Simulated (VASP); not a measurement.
# Ca (I4/mmm) in VASP: further runs

The runs below take Ca through single point, with r2SCAN.

Everything below comes from runs of VASP 6.6.1. Logs are shortened: lines on timing, memory, paths and dates and some standing lists are left out, and cuts for length are marked.

### Step 1. The cell of the first run

Symmetry: I4/mmm, No. 139, tetragonal system. Conventional cell: a = 4.368 Å, b = 4.368 Å, c = 4.480 Å, α = 90.00°, β = 90.00°, γ = 90.00°. Within 5.0 Å of Ca (site symmetry 4/mmm) lie 14 Ca at 3.82 to 4.48 Å.

### Step 2. Single point, r2SCAN (strain -0.025 along x and y, +0.000 along z)

Input file POSCAR:

```
Ca
1.0
   -2.1840000000      2.1840000000      2.2400000000
    2.1840000000     -2.1840000000      2.2400000000
    2.1840000000      2.1840000000     -2.2400000000
Ca
1
Direct
    0.0000000000      0.0000000000      0.0000000000
```

Input file INCAR.step1:

```
SYSTEM = Ca
PREC = Accurate ; ENCUT = 550
ISMEAR = 0 ; SIGMA = 0.15
LREAL = .False. ; LASPH = .True.
NELM = 120 ; NBANDS = 11
GGA = PE ; ALGO = Normal
EDIFF = 1E-5 ; LWAVE = .True.
LCHARG = .False. ; GGA_COMPAT = .False.
```

Input file INCAR.step2:

```
SYSTEM = Ca
PREC = Accurate ; ENCUT = 550
EDIFF = 1E-6 ; ISMEAR = 0
SIGMA = 0.15 ; LREAL = .False.
LASPH = .True. ; NELM = 120
ALGO = Normal ; ISIF = 2
LWAVE = .False. ; LCHARG = .False.
METAGGA = R2SCAN ; LMIXTAU = .True.
NBANDS = 11 ; ISTART = 1
GGA_COMPAT = .False.
```

Input file KPOINTS:

```
Automatic mesh
0
Gamma
  16 16 16
  0 0 0
```

Potentials or basis: VASP PAW PBE potentials, release 64 (Ca_sv).

Command:

```sh
$ cat potpaw_PBE.64/Ca_sv/POTCAR > POTCAR
$ cp INCAR.step1 INCAR
$ mpirun -np 1 vasp_std > vasp.out
$ cp INCAR.step2 INCAR
$ mpirun -np 1 vasp_std > vasp.out
```

OUTCAR:

```text
SYSTEM = Ca
   PREC = Accurate
   ENCUT = 550
   EDIFF = 1E-6
   ISMEAR = 0
   LREAL = .False.
   LASPH = .True.
   NELM = 120
   ISIF = 2
   METAGGA = R2SCAN
   ISTART = 1

 ion  position               nearest neighbor table
   1  0.000  0.000  0.000-

  LATTYP: Found a body centered tetragonal cell.
 ALAT       =     4.3680000000
 C/A-ratio  =     1.0256410256

  Lattice vectors:

 A1 = (  -2.1840000000,   2.1840000000,   2.2400000000)
 A2 = (   2.1840000000,  -2.1840000000,   2.2400000000)
 A3 = (   2.1840000000,   2.1840000000,  -2.2400000000)

Analysis of symmetry for initial positions (statically):
=====================================================================
 Subroutine PRICEL returns:
 Original cell was already a primitive cell.

 Routine SETGRP: Setting up the symmetry group for a
 body centered tetragonal supercell.

 Subroutine GETGRP returns: Found 16 space group operations
 (whereof 16 operations were pure point group operations)
 out of a pool of 16 trial point group operations.

The static configuration has the point symmetry D_4h.

Analysis of symmetry for dynamics (positions and initial velocities):
=====================================================================
 Subroutine PRICEL returns:
 Original cell was already a primitive cell.

 Routine SETGRP: Setting up the symmetry group for a
 body centered tetragonal supercell.

 Subroutine GETGRP returns: Found 16 space group operations
 (whereof 16 operations were pure point group operations)
 out of a pool of 16 trial point group operations.

The dynamic configuration has the point symmetry D_4h.

 Subroutine INISYM returns: Found 16 space group operations
 (whereof 16 operations are pure point group operations),
 and found     1 'primitive' translations

----------------------------------------------------------------------------------------

                                     Primitive cell

  volume of cell :      42.7379

  direct lattice vectors                    reciprocal lattice vectors
    -2.184000000  2.184000000  2.240000000     0.000000000  0.228937729  0.223214286
     2.184000000 -2.184000000  2.240000000     0.228937729  0.000000000  0.223214286
     2.184000000  2.184000000 -2.240000000     0.228937729  0.228937729  0.000000000

  length of vectors
     3.815404566  3.815404566  3.815404566     0.319745369  0.319745369  0.323766841

  position of ions in fractional coordinates (direct lattice)
     0.000000000  0.000000000  0.000000000

  ion indices of the primitive-cell ions
   primitive index   ion index
                 1           1

----------------------------------------------------------------------------------------

 KPOINTS: Automatic mesh

Automatic generation of k-mesh.
 Grid dimensions read from file:
 generate k-points for:   16   16   16

 Generating k-lattice:

  Cartesian coordinates                     Fractional coordinates (reciprocal lattice)
     0.000000000  0.014308608  0.013950893     0.062500000  0.000000000  0.000000000
     0.014308608  0.000000000  0.013950893     0.000000000  0.062500000  0.000000000
     0.014308608  0.014308608  0.000000000     0.000000000  0.000000000  0.062500000

  Length of vectors
     0.019984086  0.019984086  0.020235428

  Shift w.r.t. Gamma in fractional coordinates (k-lattice)
     0.000000000  0.000000000  0.000000000

 Subroutine IBZKPT returns following result:
 ===========================================

 Found    349 irreducible k-points:

 Following reciprocal coordinates:
            Coordinates               Weight
  0.000000  0.000000  0.000000      1.000000
  0.062500  0.000000  0.000000      8.000000
  0.125000  0.000000  0.000000      8.000000
  0.187500  0.000000  0.000000      8.000000
  0.250000  0.000000  0.000000      8.000000
  0.312500  0.000000  0.000000      8.000000
[... 16 lines left out ...]
 -0.125000  0.062500  0.000000     16.000000
 -0.062500  0.062500  0.000000      4.000000
 [... further k-points ...]
   k-points           NKPTS =    349   k-points in BZ     NKDIM =    349   number of bands    NBANDS=     11
   number of dos      NEDOS =    301   number of ions     NIONS =      1
   total plane-waves  NPLWV =  27000
   dimension x,y,z NGX =    30 NGY =   30 NGZ =   30
   dimension x,y,z NGXF=    60 NGYF=   60 NGZF=   60
   ions per type =               1
   NGX,Y,Z   is equivalent  to a cutoff of  13.07, 13.07, 13.07 a.u.
   NGXF,Y,Z  is equivalent  to a cutoff of  26.14, 26.14, 26.14 a.u.
 SYSTEM =  Ca
   PREC   = accura    normal or accurate (medium, high low for compatibility)
   ISTART =      1    job   : 0-new  1-cont  2-samecut
   ICHARG =      0    charge: 1-file 2-atom 10-const
   ISPIN  =      1    spin polarized calculation?
   LNONCOLLINEAR =      F non collinear calculations
   LSORBIT =      F    spin-orbit coupling
   LASPH  =      T    aspherical Exc in radial PAW
   ENCUT  =  550.0 eV  40.42 Ry    6.36 a.u.   7.30  7.30  7.30*2*pi/ulx,y,z
   NELM   =    120;   NELMIN=  2; NELMDL=  0     # of ELM steps
   EDIFF  = 0.1E-05   stopping-criterion for ELM
   LREAL  =      F    real-space projection
[... 7 lines left out ...]
   TEBEG  =    0.0;   TEEND  =   0.0 temperature during run
   PSTRESS=    0.0 pullay stress
   NELECT =      10.0000    total number of electrons
   NUPDOWN=      -1.0000    fix difference up-down
   EMIN   =  10.00;   EMAX   =-10.00  energy-range for DOS
   EFERMI =   0.00;   METHOD = LEGACY
   ISMEAR =     0;   SIGMA  =   0.15  broadening in eV -4-tet -1-fermi 0-gaus
   EFERMI_NEDOS =   21; number of points for ismear=-14 and -15
   IALGO  =     38    algorithm
   IMIX   =      4    mixing-type and parameters
     AMIX     =   0.40;   BMIX     =  1.00
     AMIX_MAG =   1.60;   BMIX_MAG =  1.00
  volume/ion in A,a.u.               =      42.74       288.41
  Fermi-wavevector in a.u.,A,eV,Ry     =   1.008797  1.906350 13.846257  1.017671
  Thomas-Fermi vector in A             =   2.141686
   LORBIT       =      0    0 simple, 1 ext, 2 COOP (PROOUT), +10 PAW based schemes
   METAGGA = R2SCAN    functional components
   LHFCALC =     F    Hartree Fock is set to
   AEXX    =    0.0000 exact exchange contribution
   IVDW    =     0    specifies the selected vdW correction
   LEPSILON=     F    determine dielectric tensor
   LRPA    =     F    only Hartree local field effects (RPA)
 non-spin polarized calculation
 Gauss-broadening in eV      SIGMA  =   0.15
  energy-cutoff  :      550.00
  volume of cell :       42.74
 maximum number of plane-waves:      1268
 NGX is ok and might be reduce to    30

 number of electron      10.0000001 magnetization

 Free energy of the ion-electron system (eV)
  ---------------------------------------------------
  ext. energy  EPLUGINS =         0.00000000
  ---------------------------------------------------
  free energy    TOTEN  =        -7.02437117 eV

  energy without entropy =       -7.00848652  energy(sigma->0) =       -7.01642884

 E-fermi :   1.9965     XC(G=0):  -8.1771

 val. band max:        1.9921047109   @ k =  -0.4375  -0.4375   0.4375
 cond. band min:       1.9978347305   @ k =  -0.4375  -0.4375   0.1250
 fundamental gap:      0.0057300196
 Fermi energy:         1.9964672960

 k-point     1 :       0.0000    0.0000    0.0000
  band No.  band energies     occupation
      1     -41.8668      2.00000
      2     -21.8957      2.00000
      3     -21.8957      2.00000
      4     -21.8922      2.00000
      5      -2.3122      2.00000
      6       4.6061      0.00000
      7       4.6061      0.00000
      8       4.7231      0.00000
      9       5.6493      0.00000
     10       5.7947      0.00000
     11      12.5282      0.00000

 k-point     2 :       0.0625    0.0000    0.0000
  band No.  band energies     occupation
      1     -41.8663      2.00000
      2     -21.9000      2.00000
      3     -21.8975      2.00000
      4     -21.8934      2.00000
      5      -2.2386      2.00000
      6       4.5765      0.00000
      7       4.5927      0.00000
      8       4.7438      0.00000
      9       5.6024      0.00000
     10       5.7806      0.00000
     11      12.4936      0.00000

 k-point     3 :       0.1250    0.0000    0.0000
  band No.  band energies     occupation
      1     -41.8647      2.00000
      2     -21.9153      2.00000
      3     -21.9025      2.00000
      4     -21.8937      2.00000
      5      -2.0206      2.00000
      6       4.4504      0.00000
      7       4.4818      0.00000
      8       4.8866      0.00000
      9       5.5019      0.00000
     10       5.7675      0.00000
     11      12.1328      0.00000

 k-point     4 :       0.1875    0.0000    0.0000
  band No.  band energies     occupation
      1     -41.8623      2.00000
      2     -21.9384      2.00000
      3     -21.9099      2.00000
      4     -21.8936      2.00000
      5      -1.6662      2.00000
      6       4.1682      0.00000
      7       4.3043      0.00000
      8       5.1434      0.00000
      9       5.4579      0.00000
     10       5.7727      0.00000
     11      11.2863      0.00000
[... 239 lines left out ...]
 k-point    22 :      -0.1875    0.0625    0.0000
  band No.  band energies     occupation
      1     -41.8632      2.00000
      2     -21.9301      2.00000
      3     -21.9050      2.00000
      4     -21.8957      2.00000
      5      -1.8010      2.00000
      6       4.2859      0.00000
      7       4.3789      0.00000
      8       5.0270      0.00000
      9       5.4603      0.00000
     10       5.7718      0.00000
     11      11.7580      0.00000

 k-point    23 :      -0.1250    0.0625    0.0000
  band No.  band energies     occupation
      1     -41.8652      2.00000
      2     -21.9113      2.00000
      3     -21.8984      2.00000
      4     -21.8954      2.00000
      5      -2.0890      2.00000
      6       4.4721      0.00000
      7       4.5637      0.00000
      8       4.8057      0.00000
      9       5.5715      0.00000
     10       5.7331      0.00000
     11      12.4028      0.00000

 k-point    24 :      -0.0625    0.0625    0.0000
  band No.  band energies     occupation
      1     -41.8662      2.00000
      2     -21.9012      2.00000
      3     -21.8958      2.00000
      4     -21.8941      2.00000
      5      -2.2367      2.00000
      6       4.5534      0.00000
      7       4.6614      0.00000
      8       4.6901      0.00000
      9       5.6528      0.00000
     10       5.7352      0.00000
     11      12.6195      0.00000

 [... further k-points ...]
[... 5 lines left out ...]
  --------------------------------------------------------------------------------------
  -------------------------------------------------------------------------------------
  Total        0.0748759      0.0748759      0.0854814      0.0000000     -0.0000000      0.0000000
  in kB        2.8069806      2.8069806      3.2045635      0.0000000     -0.0000000      0.0000000
  external PRESSURE =       2.9395082 kB  Pullay stress =       0.0000000 kB

 VOLUME and BASIS-vectors are now :
 -----------------------------------------------------------------------------
  energy-cutoff  :      550.00
  volume of cell :       42.74
      direct lattice vectors                 reciprocal lattice vectors
    -2.184000000  2.184000000  2.240000000     0.000000000  0.228937729  0.223214286
     2.184000000 -2.184000000  2.240000000     0.228937729  0.000000000  0.223214286
     2.184000000  2.184000000 -2.240000000     0.228937729  0.228937729  0.000000000

 POSITION                                       TOTAL-FORCE (eV/Angst)
 -----------------------------------------------------------------------------------
      0.00000      0.00000      0.00000         0.000000      0.000000      0.000000
 -----------------------------------------------------------------------------------
    total drift:                               -0.000000     -0.000000      0.000000

  FREE ENERGIE OF THE ION-ELECTRON SYSTEM (eV)
  ---------------------------------------------------
  free  energy   TOTEN  =        -7.0243711672 eV

  energy  without entropy=       -7.0084865202  energy(sigma->0) =       -7.01642884
```

Wall time 9.7 min (1 thread of Oxide Virtual Turin-like, shared host); peak memory 0.27 GiB.

What came out:

```yaml
Free_energy: -7.0244 eV
Pressure: 0.3 GPa
Band_gap_on_the_k_mesh: zero (bands 5 and 6 overlap by 0.55 eV)
```

Caveat: the cell differs from its parent crystal (strain -0.025 along x and y, +0.000 along z); the PAW data sets were made with another functional, which shifts forces and pressure a little.

### Step 3. Single point, r2SCAN (strain +0.000 along x and y, -0.025 along z)

Input file POSCAR:

```
Ca
1.0
   -2.2400000000      2.2400000000      2.1840000000
    2.2400000000     -2.2400000000      2.1840000000
    2.2400000000      2.2400000000     -2.1840000000
Ca
1
Direct
    0.0000000000      0.0000000000      0.0000000000
```

Input file INCAR.step1:

```
SYSTEM = Ca
  PREC = Accurate
  ENCUT = 550
  ISMEAR = 0
  SIGMA = 0.15
  LREAL = .FALSE.
  LASPH = .TRUE.
  NELM = 120
  NBANDS = 11
  GGA = PE
  ALGO = Normal
  EDIFF = 1E-5
  LWAVE = .TRUE.
  LCHARG = .FALSE.
  GGA_COMPAT = .FALSE.
```

Input file INCAR.step2:

```
SYSTEM = Ca
  PREC = Accurate
  ENCUT = 550
  EDIFF = 1E-6
  ISMEAR = 0
  SIGMA = 0.15
  LREAL = .FALSE.
  LASPH = .TRUE.
  NELM = 120
  ALGO = Normal
  ISIF = 2
  LWAVE = .FALSE.
  LCHARG = .FALSE.
  METAGGA = R2SCAN
  LMIXTAU = .TRUE.
  NBANDS = 11
  ISTART = 1
  GGA_COMPAT = .FALSE.
```

Input file KPOINTS:

```
Automatic mesh
0
G
  16 16 16
  0 0 0
```

Potentials or basis: VASP PAW PBE potentials, release 64 (Ca_sv).

Command:

```sh
$ cat potpaw_PBE.64/Ca_sv/POTCAR > POTCAR
$ cp INCAR.step1 INCAR
$ mpirun -np 1 vasp_std > vasp.out
$ cp INCAR.step2 INCAR
$ mpirun -np 1 vasp_std > vasp.out
```

It took 9.2 min on 1 thread of Oxide Virtual Turin-like, shared host; peak memory 0.28 GiB.

The run converged. Its results:

* Free energy: -7.0250 eV
* Pressure: -0.2 GPa
* Band gap on the k mesh: zero (bands 5 and 6 overlap by 0.61 eV)

Levels at points of the mesh, in eV from the Fermi level:
```tsv
k point	band 2	band 3	band 4	band 5	band 6	band 7	band 8	band 9
(0.00, 0.00, 0.00)	-23.96	-23.96	-23.96	-4.26	2.53	2.65	2.65	3.59
(0.50, 0.00, 0.00)	-24.09	-24.00	-23.96	-0.82	-0.14	1.54	3.61	3.98
(0.50, 0.50, 0.00)	-24.08	-24.00	-23.95	-0.88	-0.22	1.70	3.48	3.91
(0.50, 0.50, 0.50)	-24.05	-24.05	-24.05	0.14	0.20	3.88	3.88	4.32
```

Caveat: the cell differs from its parent crystal (strain +0.000 along x and y, -0.025 along z); the PAW data sets were made with another functional, which shifts forces and pressure a little.
